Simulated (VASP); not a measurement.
# SbPt (P1) in VASP: single point with PBEsol

Aim: the single point of SbPt with PBEsol.

Everything below comes from runs of VASP 6.6.1. Logs are shortened: lines on timing, memory, paths and dates and some standing lists are left out, and cuts for length are marked.

## Step 1: The cell of the first run

The typed cell holds 4 atoms: a = 4.120 Å, b = 4.120 Å, c = 5.470 Å, α = 90.00°, β = 90.00°, γ = 120.00°.

## Step 2: Single point, PBEsol (atoms moved at random)

Contents of INCAR:

```
PREC = Accurate
ENCUT = 520
EDIFF = 1E-7
ISMEAR = -1
SIGMA = 0.05
LREAL = F
LASPH = T
NELM = 100
ALGO = Normal
ISIF = 2
LWAVE = F
LCHARG = F
GGA = PS
NBANDS = 23
```

Contents of KPOINTS:

```
regular mesh
0
Gamma
  8 8 5
```

Contents of POSCAR:

```
SbPt
1.0
    4.1200000000      0.0000000000      0.0000000000
   -2.0600000000      3.5680246636      0.0000000000
    0.0000000000      0.0000000000      5.4700000000
Pt Sb
2 2
Direct
    0.0017480000      0.0040980000      0.4985630000
   -0.0093240000     -0.0014950000     -0.0040900000
    0.6546710000      0.3216060000      0.7476780000
    0.3315370000      0.6707050000      0.2442160000
```

Potentials or basis: VASP PAW PBE potentials, release 64 (Pt, Sb).

The run is started by

```bash
$ cat potpaw_PBE.64/Pt/POTCAR potpaw_PBE.64/Sb/POTCAR > POTCAR
$ mpirun -np 1 vasp_std > vasp.out
```

OUTCAR:

```text
PREC = Accurate
   ENCUT = 520
   EDIFF = 1E-7
   ISMEAR = -1
   LREAL = F
   LASPH = T
   NELM = 100
   ISIF = 2
   GGA = PS

 ion  position               nearest neighbor table
   1  0.002  0.004  0.499-   3 2.70   2 2.72   3 2.74   4 2.74   2 2.75   4 2.76   4 2.77   3 2.79

   2  0.991  0.999  0.996-   3 2.72   4 2.72   1 2.72   3 2.73   4 2.75   1 2.75   4 2.76   3 2.77

   3  0.655  0.322  0.748-   1 2.70   2 2.72   2 2.73   1 2.74   2 2.77   1 2.79   4 3.57   4 3.60
                             4 3.62   4 3.63   4 3.65   4 3.66
   4  0.332  0.671  0.244-   2 2.72   1 2.74   2 2.75   1 2.76   2 2.76   1 2.77   3 3.57   3 3.60
                             3 3.62   3 3.63   3 3.65   3 3.66

  LATTYP: Found a hexagonal cell.
 ALAT       =     4.1200000000
 C/A-ratio  =     1.3276699029

  Lattice vectors:

 A1 = (   4.1200000000,   0.0000000000,   0.0000000000)
 A2 = (  -2.0600000000,   3.5680246636,   0.0000000000)
 A3 = (   0.0000000000,   0.0000000000,   5.4700000000)

Analysis of symmetry for initial positions (statically):
=====================================================================
 Subroutine PRICEL returns:
 Original cell was already a primitive cell.

 Routine SETGRP: Setting up the symmetry group for a
 hexagonal supercell.

 Subroutine GETGRP returns: Found  1 space group operations
 (whereof  1 operations were pure point group operations)
 out of a pool of 24 trial point group operations.

The static configuration has the point symmetry C_1 .

Analysis of symmetry for dynamics (positions and initial velocities):
=====================================================================
 Subroutine PRICEL returns:
 Original cell was already a primitive cell.

 Routine SETGRP: Setting up the symmetry group for a
 hexagonal supercell.

 Subroutine GETGRP returns: Found  1 space group operations
 (whereof  1 operations were pure point group operations)
 out of a pool of 24 trial point group operations.

The dynamic configuration has the point symmetry C_1 .

 Subroutine INISYM returns: Found  1 space group operations
 (whereof  1 operations are pure point group operations),
 and found     1 'primitive' translations

----------------------------------------------------------------------------------------

                                     Primitive cell

  volume of cell :      80.4104

  direct lattice vectors                    reciprocal lattice vectors
     4.120000000  0.000000000  0.000000000     0.242718447  0.140133560  0.000000000
    -2.060000000  3.568024664  0.000000000     0.000000000  0.280267121  0.000000000
     0.000000000  0.000000000  5.470000000     0.000000000  0.000000000  0.182815356

  length of vectors
     4.120000000  4.120000000  5.470000000     0.280267121  0.280267121  0.182815356

  position of ions in fractional coordinates (direct lattice)
     0.001748000  0.004098000  0.498563000
     0.990676000  0.998505000  0.995910000
     0.654671000  0.321606000  0.747678000
     0.331537000  0.670705000  0.244216000

  ion indices of the primitive-cell ions
   primitive index   ion index
                 1           1
                 2           2
                 3           3
                 4           4

----------------------------------------------------------------------------------------

 KPOINTS: regular mesh

Automatic generation of k-mesh.
 Grid dimensions read from file:
 generate k-points for:    8    8    5

 Generating k-lattice:

  Cartesian coordinates                     Fractional coordinates (reciprocal lattice)
     0.030339806  0.017516695  0.000000000     0.125000000  0.000000000  0.000000000
     0.000000000  0.035033390  0.000000000     0.000000000  0.125000000  0.000000000
     0.000000000  0.000000000  0.036563071     0.000000000  0.000000000  0.200000000

  Length of vectors
     0.035033390  0.035033390  0.036563071

  Shift w.r.t. Gamma in fractional coordinates (k-lattice)
     0.000000000  0.000000000  0.000000000

 Subroutine IBZKPT returns following result:
 ===========================================

 Found    162 irreducible k-points:

 Following reciprocal coordinates:
            Coordinates               Weight
  0.000000  0.000000  0.000000      1.000000
  0.125000  0.000000  0.000000      2.000000
  0.000000  0.125000  0.000000      2.000000
 -0.125000  0.125000  0.000000      2.000000
  0.250000  0.000000  0.000000      2.000000
  0.000000  0.250000  0.000000      2.000000
[... 16 lines left out ...]
  0.375000  0.125000  0.000000      2.000000
 -0.125000  0.500000  0.000000      2.000000
 [... further k-points ...]
   k-points           NKPTS =    162   k-points in BZ     NKDIM =    162   number of bands    NBANDS=     23
   number of dos      NEDOS =    301   number of ions     NIONS =      4
   total plane-waves  NPLWV =  43008
   dimension x,y,z NGX =    32 NGY =   32 NGZ =   42
   dimension x,y,z NGXF=    64 NGYF=   64 NGZF=   84
   ions per type =               2   2
   NGX,Y,Z   is equivalent  to a cutoff of  12.91, 12.91, 12.76 a.u.
   NGXF,Y,Z  is equivalent  to a cutoff of  25.82, 25.82, 25.53 a.u.
 SYSTEM =  unknown system
   PREC   = accura    normal or accurate (medium, high low for compatibility)
   ISTART =      0    job   : 0-new  1-cont  2-samecut
   ICHARG =      2    charge: 1-file 2-atom 10-const
   ISPIN  =      1    spin polarized calculation?
   LNONCOLLINEAR =      F non collinear calculations
   LSORBIT =      F    spin-orbit coupling
   LASPH  =      T    aspherical Exc in radial PAW
   ENCUT  =  520.0 eV  38.22 Ry    6.18 a.u.   7.66  7.66 10.17*2*pi/ulx,y,z
   NELM   =    100;   NELMIN=  2; NELMDL= -5     # of ELM steps
   EDIFF  = 0.1E-06   stopping-criterion for ELM
   LREAL  =      F    real-space projection
   EDIFFG = 0.1E-05   stopping-criterion for IOM
   NSW    =      0    number of steps for IOM
   IBRION =     -1    ionic relax: 0-MD 1-quasi-New 2-CG
   NFREE  =      0    steps in history (QN), initial steepest desc. (CG)
   ISIF   =      2    stress and relaxation
   ISYM   =      2    0-nonsym 1-usesym 2-fastsym
   POTIM  = 0.5000    time-step for ionic-motion
   TEBEG  =    0.0;   TEEND  =   0.0 temperature during run
   PSTRESS=    0.0 pullay stress
   NELECT =      30.0000    total number of electrons
   NUPDOWN=      -1.0000    fix difference up-down
   EMIN   =  10.00;   EMAX   =-10.00  energy-range for DOS
   EFERMI =   0.00;   METHOD = LEGACY
   ISMEAR =    -1;   SIGMA  =   0.05  broadening in eV -4-tet -1-fermi 0-gaus
   EFERMI_NEDOS =   21; number of points for ismear=-14 and -15
   IALGO  =     38    algorithm
   IMIX   =      4    mixing-type and parameters
     AMIX     =   0.40;   BMIX     =  1.00
     AMIX_MAG =   1.60;   BMIX_MAG =  1.00
  volume/ion in A,a.u.               =      20.10       135.66
  Fermi-wavevector in a.u.,A,eV,Ry     =   1.178540  2.227118 18.897912  1.388957
  Thomas-Fermi vector in A             =   2.314867
   LORBIT       =      0    0 simple, 1 ext, 2 COOP (PROOUT), +10 PAW based schemes
   GGA     = PS    functional components
   LHFCALC =     F    Hartree Fock is set to
   AEXX    =    0.0000 exact exchange contribution
   IVDW    =     0    specifies the selected vdW correction
   LEPSILON=     F    determine dielectric tensor
   LRPA    =     F    only Hartree local field effects (RPA)
 non-spin polarized calculation
  energy-cutoff  :      520.00
  volume of cell :       80.41
 maximum number of plane-waves:      2211
   NGX = 15   NGY = 15   NGZ = 21

 number of electron      30.0000000 magnetization

 Free energy of the ion-electron system (eV)
  ---------------------------------------------------
  ext. energy  EPLUGINS =         0.00000000
  ---------------------------------------------------
  free energy    TOTEN  =       -24.69545872 eV

  energy without entropy =      -24.67232304  energy(sigma->0) =      -24.68389088

 E-fermi :  10.1562     XC(G=0): -11.6295

 val. band max:       10.1536685031   @ k =  -0.3750   0.3750   0.2000
 cond. band min:      10.1607310283   @ k =   0.2500   0.0000   0.0000
 fundamental gap:      0.0070625252
 Fermi energy:        10.1562491314

 k-point     1 :       0.0000    0.0000    0.0000
  band No.  band energies     occupation
      1      -2.8972      2.00000
      2       1.0931      2.00000
      3       3.0163      2.00000
      4       4.0077      2.00000
      5       4.1032      2.00000
      6       4.1498      2.00000
[... 15 lines left out ...]
     22      15.5616      0.00000
     23      18.0743      0.00000

 k-point     2 :       0.1250    0.0000    0.0000
  band No.  band energies     occupation
      1      -2.7021      2.00000
      2       0.8870      2.00000
      3       3.2500      2.00000
      4       4.0979      2.00000
      5       4.1331      2.00000
      6       4.3768      2.00000
[... 15 lines left out ...]
     22      16.2775      0.00000
     23      16.3882      0.00000

 k-point     3 :       0.0000    0.1250    0.0000
  band No.  band energies     occupation
      1      -2.7058      2.00000
      2       0.8997      2.00000
      3       3.2419      2.00000
      4       4.0507      2.00000
      5       4.1065      2.00000
      6       4.4195      2.00000
[... 15 lines left out ...]
     22      16.3989      0.00000
     23      16.5292      0.00000

 k-point     4 :      -0.1250    0.1250    0.0000
  band No.  band energies     occupation
      1      -2.7027      2.00000
      2       0.8893      2.00000
      3       3.2486      2.00000
      4       4.0969      2.00000
      5       4.1189      2.00000
      6       4.3864      2.00000
[... 15 lines left out ...]
     22      16.3020      0.00000
     23      16.4101      0.00000

 k-point     5 :       0.2500    0.0000    0.0000
  band No.  band energies     occupation
      1      -2.1376      2.00000
      2       0.4817      2.00000
      3       3.7963      2.00000
      4       3.9198      2.00000
      5       4.2170      2.00000
      6       4.8596      2.00000
[... 434 lines left out ...]
 k-point    22 :       0.3750   -0.1250    0.0000
  band No.  band energies     occupation
      1      -1.6075      2.00000
      2       0.2385      2.00000
      3       3.3475      2.00000
      4       4.2010      2.00000
      5       4.5187      2.00000
      6       4.6406      2.00000
[... 15 lines left out ...]
     22      16.5837      0.00000
     23      17.3241      0.00000

 k-point    23 :       0.3750    0.1250    0.0000
  band No.  band energies     occupation
      1      -0.7499      2.00000
      2      -0.1116      2.00000
      3       2.4870      2.00000
      4       4.1019      2.00000
      5       4.4423      2.00000
      6       5.0718      2.00000
[... 15 lines left out ...]
     22      17.5425      0.00000
     23      18.4053      0.00000

 k-point    24 :      -0.1250    0.5000    0.0000
  band No.  band energies     occupation
      1      -0.8099      2.00000
      2      -0.0885      2.00000
      3       2.6267      2.00000
      4       4.0268      2.00000
      5       4.3911      2.00000
      6       4.9323      2.00000
[... 15 lines left out ...]
     22      17.6238      0.00000
     23      18.4002      0.00000

 [... further k-points ...]
[... 5 lines left out ...]
  --------------------------------------------------------------------------------------
  -------------------------------------------------------------------------------------
  Total        2.3050797      1.4403675      1.5416375      0.0939057     -0.0211452      0.0150612
  in kB       45.9286979     28.6993138     30.7171182      1.8710698     -0.4213172      0.3000939
  external PRESSURE =      35.1150433 kB  Pullay stress =       0.0000000 kB

 VOLUME and BASIS-vectors are now :
 -----------------------------------------------------------------------------
  energy-cutoff  :      520.00
  volume of cell :       80.41
      direct lattice vectors                 reciprocal lattice vectors
     4.120000000  0.000000000  0.000000000     0.242718447  0.140133560  0.000000000
    -2.060000000  3.568024664  0.000000000     0.000000000  0.280267121  0.000000000
     0.000000000  0.000000000  5.470000000     0.000000000  0.000000000  0.182815356

 POSITION                                       TOTAL-FORCE (eV/Angst)
 -----------------------------------------------------------------------------------
     -0.00124      0.01462      2.72714        -0.069656     -0.142541     -0.231326
      2.02466      3.56269      5.44763         0.041147     -0.095168      0.166418
      2.03474      1.14750      4.08980         0.066598      0.370926     -0.050011
     -0.01572      2.39309      1.33586        -0.038088     -0.133217      0.114919
 -----------------------------------------------------------------------------------
    total drift:                                0.000022     -0.000011      0.000015

  FREE ENERGIE OF THE ION-ELECTRON SYSTEM (eV)
  ---------------------------------------------------
  free  energy   TOTEN  =       -24.6954587157 eV

  energy  without entropy=      -24.6723230441  energy(sigma->0) =      -24.68389088
```

Run time: 4 min. Hardware: 1 thread of AMD EPYC 7R43 (Zen 3), shared host; peak memory 0.37 GiB.

Results:

```yaml
Free_energy: -24.6955 eV
Pressure: 3.5 GPa
Largest_force: 0.380 eV/Å
Band_gap_on_the_k_mesh: zero (bands 15 and 16 overlap by 3.01 eV)
```

Forces on the atoms (eV/Å):
```
Pt  -0.070 -0.143 -0.231
Pt   0.041 -0.095  0.166
Sb   0.067  0.371 -0.050
Sb  -0.038 -0.133  0.115
```

Caveat: the cell differs from its parent crystal (atoms moved at random); the cell stands under pressure; the PAW data sets were made with another functional, which shifts forces and pressure a little; spin-orbit coupling is left out, which moves the levels of the heavy elements.
